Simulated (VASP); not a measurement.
# MgSe (P6_3mc) in VASP: notebook

MgSe is run at these levels: PBE; tasks: electric field gradients.

Program: VASP 6.6.1. These are calculated values, not measurements. Logs are shortened: lines on timing, memory, paths and dates and some standing lists are left out, and cuts for length are marked.

### Step 1. The cell of the first run

It takes space group P6_3mc (No. 186, hexagonal). Conventional cell: a = 4.137 Å, b = 4.137 Å, c = 6.817 Å, α = 90.00°, β = 90.00°, γ = 120.00°. Mg (site symmetry 3m) has 4 Se at 2.53 to 2.58 Å within 3.3 Å. Within 3.3 Å of Se (site symmetry 3m) lie 4 Mg at 2.53 to 2.58 Å.

### Step 2. Electric field gradients, PBE (equal xx and yy strain of -2 %)

Input file INCAR:

```
  PREC = Accurate
  ENCUT = 520
  EDIFF = 1E-8
  ISMEAR = -1
  SIGMA = 0.01
  LREAL = F
  LASPH = T
  NELM = 120
  ALGO = Normal
  ISIF = 2
  LWAVE = F
  LCHARG = F
  GGA = PE
  LEFG = T
  NBANDS = 16
  GGA_COMPAT = F
```

Input file KPOINTS:

```
regular mesh
0
Gamma
  7 7 4
```

Input file POSCAR:

```
MgSe
1.0
    4.1370378691      0.0000000000      0.0000000000
   -2.0685189345      3.5827798910      0.0000000000
    0.0000000000      0.0000000000      6.8167178300
Mg Se
2 2
Direct
    0.6666666667      0.3333333333      0.4983122400
    0.3333333333      0.6666666667      0.9983122400
    0.6666666667      0.3333333333      0.8766877600
    0.3333333333      0.6666666667      0.3766877600
```

Potentials or basis: VASP PAW PBE potentials, release 64 (Mg, Se).

Command:

```sh
cat potpaw_PBE.64/Mg/POTCAR potpaw_PBE.64/Se/POTCAR > POTCAR
mpirun -np 1 vasp_std > vasp.out
```

OUTCAR:

```text
PREC = Accurate
   ENCUT = 520
   EDIFF = 1E-8
   ISMEAR = -1
   LREAL = F
   LASPH = T
   NELM = 120
   ISIF = 2
   GGA = PE

 ion  position               nearest neighbor table
   1  0.667  0.333  0.498-   4 2.53   4 2.53   4 2.53   3 2.58
   2  0.333  0.667  0.998-   3 2.53   3 2.53   3 2.53   4 2.58
   3  0.667  0.333  0.877-   2 2.53   2 2.53   2 2.53   1 2.58
   4  0.333  0.667  0.377-   1 2.53   1 2.53   1 2.53   2 2.58

  LATTYP: Found a hexagonal cell.
 ALAT       =     4.1370378691
 C/A-ratio  =     1.6477291351

  Lattice vectors:

 A1 = (   4.1370378691,   0.0000000000,   0.0000000000)
 A2 = (  -2.0685189345,   3.5827798910,   0.0000000000)
 A3 = (   0.0000000000,   0.0000000000,   6.8167178300)

Analysis of symmetry for initial positions (statically):
=====================================================================
 Subroutine PRICEL returns:
 Original cell was already a primitive cell.

 Routine SETGRP: Setting up the symmetry group for a
 hexagonal supercell.

 Subroutine GETGRP returns: Found 12 space group operations
 (whereof  6 operations were pure point group operations)
 out of a pool of 24 trial point group operations.

The static configuration has the point symmetry C_3v.
 The point group associated with its full space group is C_6v.

Analysis of symmetry for dynamics (positions and initial velocities):
=====================================================================
 Subroutine PRICEL returns:
 Original cell was already a primitive cell.

 Routine SETGRP: Setting up the symmetry group for a
 hexagonal supercell.

 Subroutine GETGRP returns: Found 12 space group operations
 (whereof  6 operations were pure point group operations)
 out of a pool of 24 trial point group operations.

The dynamic configuration has the point symmetry C_3v.
 The point group associated with its full space group is C_6v.

 Subroutine INISYM returns: Found 12 space group operations
 (whereof  6 operations are pure point group operations),
 and found     1 'primitive' translations

----------------------------------------------------------------------------------------

                                     Primitive cell

  volume of cell :     101.0380

  direct lattice vectors                    reciprocal lattice vectors
     4.137037869  0.000000000  0.000000000     0.241718841  0.139556438  0.000000000
    -2.068518935  3.582779891  0.000000000     0.000000000  0.279112876  0.000000000
     0.000000000  0.000000000  6.816717830     0.000000000  0.000000000  0.146698165

  length of vectors
     4.137037869  4.137037869  6.816717830     0.279112876  0.279112876  0.146698165

  position of ions in fractional coordinates (direct lattice)
     0.666666667  0.333333333  0.498312240
     0.333333333  0.666666667  0.998312240
     0.666666667  0.333333333  0.876687760
     0.333333333  0.666666667  0.376687760

  ion indices of the primitive-cell ions
   primitive index   ion index
                 1           1
                 2           2
                 3           3
                 4           4

----------------------------------------------------------------------------------------

 KPOINTS: regular mesh

Automatic generation of k-mesh.
 Grid dimensions read from file:
 generate k-points for:    7    7    4

 Generating k-lattice:

  Cartesian coordinates                     Fractional coordinates (reciprocal lattice)
     0.034531263  0.019936634  0.000000000     0.142857143  0.000000000  0.000000000
     0.000000000  0.039873268  0.000000000     0.000000000  0.142857143  0.000000000
     0.000000000  0.000000000  0.036674541     0.000000000  0.000000000  0.250000000

  Length of vectors
     0.039873268  0.039873268  0.036674541

  Shift w.r.t. Gamma in fractional coordinates (k-lattice)
     0.000000000  0.000000000  0.000000000

 Subroutine IBZKPT returns following result:
 ===========================================

 Found     24 irreducible k-points:

 Following reciprocal coordinates:
            Coordinates               Weight
  0.000000  0.000000  0.000000      1.000000
  0.142857 -0.000000  0.000000      6.000000
  0.285714 -0.000000  0.000000      6.000000
  0.428571  0.000000  0.000000      6.000000
  0.142857  0.142857  0.000000      6.000000
  0.285714  0.142857  0.000000     12.000000
[... 16 lines left out ...]
  0.428571  0.142857  0.500000      6.000000
  0.285714  0.285714  0.500000      6.000000
   k-points           NKPTS =     24   k-points in BZ     NKDIM =     24   number of bands    NBANDS=     16
   number of dos      NEDOS =    301   number of ions     NIONS =      4
   total plane-waves  NPLWV =  55296
   dimension x,y,z NGX =    32 NGY =   32 NGZ =   54
   dimension x,y,z NGXF=    64 NGYF=   64 NGZF=  108
   ions per type =               2   2
   NGX,Y,Z   is equivalent  to a cutoff of  12.86, 12.86, 13.17 a.u.
   NGXF,Y,Z  is equivalent  to a cutoff of  25.72, 25.72, 26.34 a.u.
 SYSTEM =  unknown system
   PREC   = accura    normal or accurate (medium, high low for compatibility)
   ISTART =      0    job   : 0-new  1-cont  2-samecut
   ICHARG =      2    charge: 1-file 2-atom 10-const
   ISPIN  =      1    spin polarized calculation?
   LNONCOLLINEAR =      F non collinear calculations
   LSORBIT =      F    spin-orbit coupling
   LASPH  =      T    aspherical Exc in radial PAW
   ENCUT  =  520.0 eV  38.22 Ry    6.18 a.u.   7.69  7.69 12.67*2*pi/ulx,y,z
   NELM   =    120;   NELMIN=  2; NELMDL= -5     # of ELM steps
   EDIFF  = 0.1E-07   stopping-criterion for ELM
   LREAL  =      F    real-space projection
   EDIFFG = 0.1E-06   stopping-criterion for IOM
   NSW    =      0    number of steps for IOM
   IBRION =     -1    ionic relax: 0-MD 1-quasi-New 2-CG
   NFREE  =      0    steps in history (QN), initial steepest desc. (CG)
   ISIF   =      2    stress and relaxation
   ISYM   =      2    0-nonsym 1-usesym 2-fastsym
   POTIM  = 0.5000    time-step for ionic-motion
   TEBEG  =    0.0;   TEEND  =   0.0 temperature during run
   PSTRESS=    0.0 pullay stress
   NELECT =      16.0000    total number of electrons
   NUPDOWN=      -1.0000    fix difference up-down
   EMIN   =  10.00;   EMAX   =-10.00  energy-range for DOS
   EFERMI =   0.00;   METHOD = LEGACY
   ISMEAR =    -1;   SIGMA  =   0.01  broadening in eV -4-tet -1-fermi 0-gaus
   EFERMI_NEDOS =   21; number of points for ismear=-14 and -15
   IALGO  =     38    algorithm
   IMIX   =      4    mixing-type and parameters
     AMIX     =   0.40;   BMIX     =  1.00
     AMIX_MAG =   1.60;   BMIX_MAG =  1.00
  volume/ion in A,a.u.               =      25.26       170.46
  Fermi-wavevector in a.u.,A,eV,Ry     =   0.885700  1.673730 10.673281  0.784464
  Thomas-Fermi vector in A             =   2.006768
   LORBIT       =      0    0 simple, 1 ext, 2 COOP (PROOUT), +10 PAW based schemes
   GGA     = PE    functional components
   LHFCALC =     F    Hartree Fock is set to
   AEXX    =    0.0000 exact exchange contribution
   IVDW    =     0    specifies the selected vdW correction
   LEPSILON=     F    determine dielectric tensor
   LRPA    =     F    only Hartree local field effects (RPA)
 non-spin polarized calculation
  energy-cutoff  :      520.00
  volume of cell :      101.04
 maximum number of plane-waves:      2750
 NGX is ok and might be reduce to    32
   NGX = 15   NGY = 15   NGZ = 25

 number of electron      16.0000001 magnetization

 Free energy of the ion-electron system (eV)
  ---------------------------------------------------
  ext. energy  EPLUGINS =         0.00000000
  ---------------------------------------------------
  free energy    TOTEN  =       -14.98808678 eV

  energy without entropy =      -14.98808678  energy(sigma->0) =      -14.98808678

 E-fermi :   1.1744     XC(G=0):  -8.3263

 val. band max:        0.9275652712   @ k =   0.0000   0.0000   0.0000
 cond. band min:       3.7992473946   @ k =   0.0000   0.0000   0.0000
 fundamental gap:      2.8716821234
 Fermi energy:         1.1743860498

 k-point     1 :       0.0000    0.0000    0.0000
  band No.  band energies     occupation
      1     -10.8320      2.00000
      2     -10.2289      2.00000
      3      -2.4342      2.00000
      4       0.5051      2.00000
      5       0.5051      2.00000
      6       0.9271      2.00000
[... 8 lines left out ...]
     15       8.9300      0.00000
     16       9.8935      0.00000

 k-point     2 :       0.1429   -0.0000    0.0000
  band No.  band energies     occupation
      1     -10.7394      2.00000
      2     -10.1780      2.00000
      3      -2.2752      2.00000
      4      -0.1891      2.00000
      5       0.1693      2.00000
      6       0.3242      2.00000
[... 8 lines left out ...]
     15       8.8250      0.00000
     16       9.2815      0.00000

 k-point     3 :       0.2857   -0.0000    0.0000
  band No.  band energies     occupation
      1     -10.5044      2.00000
      2     -10.0713      2.00000
      3      -1.8681      2.00000
      4      -1.3054      2.00000
      5      -0.9045      2.00000
      6      -0.0027      2.00000
[... 8 lines left out ...]
     15       9.0968      0.00000
     16      10.1313      0.00000

 k-point     4 :       0.4286    0.0000    0.0000
  band No.  band energies     occupation
      1     -10.2636      2.00000
      2     -10.0157      2.00000
      3      -2.1266      2.00000
      4      -1.6178      2.00000
      5      -1.1479      2.00000
      6      -0.2206      2.00000
[... 8 lines left out ...]
     15       9.5246      0.00000
     16      11.0966      0.00000
[... 324 lines left out ...]
 k-point    22 :       0.2857    0.1429    0.5000
  band No.  band energies     occupation
      1     -10.1769      2.00000
      2     -10.1769      2.00000
      3      -1.9573      2.00000
      4      -1.9573      2.00000
      5      -0.3162      2.00000
      6      -0.3162      2.00000
[... 8 lines left out ...]
     15       9.5908      0.00000
     16       9.5908      0.00000

 k-point    23 :       0.4286    0.1429    0.5000
  band No.  band energies     occupation
      1     -10.0954      2.00000
      2     -10.0954      2.00000
      3      -2.1953      2.00000
      4      -2.1953      2.00000
      5      -0.4763      2.00000
      6      -0.4763      2.00000
[... 8 lines left out ...]
     15      10.7409      0.00000
     16      10.7409      0.00000

 k-point    24 :       0.2857    0.2857    0.5000
  band No.  band energies     occupation
      1     -10.0763      2.00000
      2     -10.0763      2.00000
      3      -2.0096      2.00000
      4      -2.0096      2.00000
      5      -0.9483      2.00000
      6      -0.9483      2.00000
[... 8 lines left out ...]
     15       9.5209      0.00000
     16       9.5209      0.00000

------------------------ aborting loop because EDIFF is reached ----------------------------------------

  FORCE on cell =-STRESS in cart. coord.  units (eV):
  Direction    XX          YY          ZZ          XY          YZ          ZX
  --------------------------------------------------------------------------------------
  -------------------------------------------------------------------------------------
  Total        2.4955165      2.4955165      1.2444146      0.0000000      0.0000000      0.0000000
  in kB       39.5718254     39.5718254     19.7328919      0.0000000      0.0000000      0.0000000
  external PRESSURE =      32.9588476 kB  Pullay stress =       0.0000000 kB

 VOLUME and BASIS-vectors are now :
 -----------------------------------------------------------------------------
  energy-cutoff  :      520.00
  volume of cell :      101.04
      direct lattice vectors                 reciprocal lattice vectors
     4.137037869  0.000000000  0.000000000     0.241718841  0.139556438  0.000000000
    -2.068518935  3.582779891  0.000000000     0.000000000  0.279112876  0.000000000
     0.000000000  0.000000000  6.816717830     0.000000000  0.000000000  0.146698165

 POSITION                                       TOTAL-FORCE (eV/Angst)
 -----------------------------------------------------------------------------------
      2.06852      1.19426      3.39685         0.000000      0.000000      0.145362
     -0.00000      2.38852      6.80521        -0.000000      0.000000      0.145362
      2.06852      1.19426      5.97613        -0.000000      0.000000     -0.145362
     -0.00000      2.38852      2.56777         0.000000     -0.000000     -0.145362
 -----------------------------------------------------------------------------------
    total drift:                               -0.000000     -0.000000      0.000588

  FREE ENERGIE OF THE ION-ELECTRON SYSTEM (eV)
  ---------------------------------------------------
  free  energy   TOTEN  =       -14.9880867817 eV

  energy  without entropy=      -14.9880867817  energy(sigma->0) =      -14.98808678

 Electric field gradients (V/A^2)
---------------------------------------------------------------------
 ion       V_xx      V_yy      V_zz      V_xy      V_xz      V_yz
---------------------------------------------------------------------
   1      -1.545    -1.545     3.091     0.000    -0.000     0.000
   2      -1.545    -1.545     3.091     0.000     0.000    -0.000
   3      -4.803    -4.803     9.606     0.000    -0.000     0.000
   4      -4.803    -4.803     9.606     0.000     0.000    -0.000
---------------------------------------------------------------------

 Electric field gradients after diagonalization (V/A^2)
 (convention: |V_zz| > |V_xx| > |V_yy|)
----------------------------------------------------------------------
 ion       V_xx      V_yy      V_zz     asymmetry (V_yy - V_xx)/ V_zz
----------------------------------------------------------------------
   1      -1.545    -1.545     3.091       0.000
   2      -1.545    -1.545     3.091       0.000
   3      -4.803    -4.803     9.606       0.000
   4      -4.803    -4.803     9.606       0.000
----------------------------------------------------------------------

           NMR quadrupolar parameters

 Cq : quadrupolar parameter    Cq=e*Q*V_zz/h
 eta: asymmetry parameters     (V_yy - V_xx)/ V_zz
 Q  : nuclear electric quadrupole moment in mb (millibarn)
----------------------------------------------------------------------
 ion       Cq(MHz)       eta       Q (mb)
----------------------------------------------------------------------
   1       0.007       0.000       1.000
   2       0.007       0.000       1.000
   3       0.023       0.000       1.000
   4       0.023       0.000       1.000
----------------------------------------------------------------------
```

Run time: 72 s. Hardware: 1 thread of Intel Xeon 8259CL, shared host; peak memory 0.24 GiB.

What came out:

```
Free energy                             : -14.9881 eV
Pressure                                : 3.3 GPa
Largest force                           : 0.145 eV/Å
Band gap on the k mesh                  : 2.87 eV
Largest electric field gradient by atom : Mg +3.1; Se +9.6 V/Å²
```

Forces on the atoms (eV/Å):
```
Mg   0.000  0.000  0.145
Mg   0.000  0.000  0.145
Se   0.000  0.000 -0.145
Se   0.000  0.000 -0.145
```

Levels at points of the mesh, in eV from the valence-band top:
```csv
k point,band 6,band 7,band 8,band 9,band 10,band 11
"(0.00, 0.00, 0.00)",0.00,0.00,0.00,2.87,4.19,7.01
"(0.00, 0.00, 0.50)",-0.22,-0.22,-0.22,4.43,4.43,7.10
```

Electric field gradients, principal values (V/Å²):
| atom | least | middle | greatest (by size) |
| --- | --- | --- | --- |
| 1 Mg | -1.545 | -1.545 | 3.091 |
| 2 Mg | -1.545 | -1.545 | 3.091 |
| 3 Se | -4.803 | -4.803 | 9.606 |
| 4 Se | -4.803 | -4.803 | 9.606 |

Caveat: the cell differs from its parent crystal (equal xx and yy strain of -2 %); the cell stands under pressure; without QUAD_EFG the Cq values of the log hold for a quadrupole moment of 1 mb, not for the nuclei.

[end of part 1 of 3]
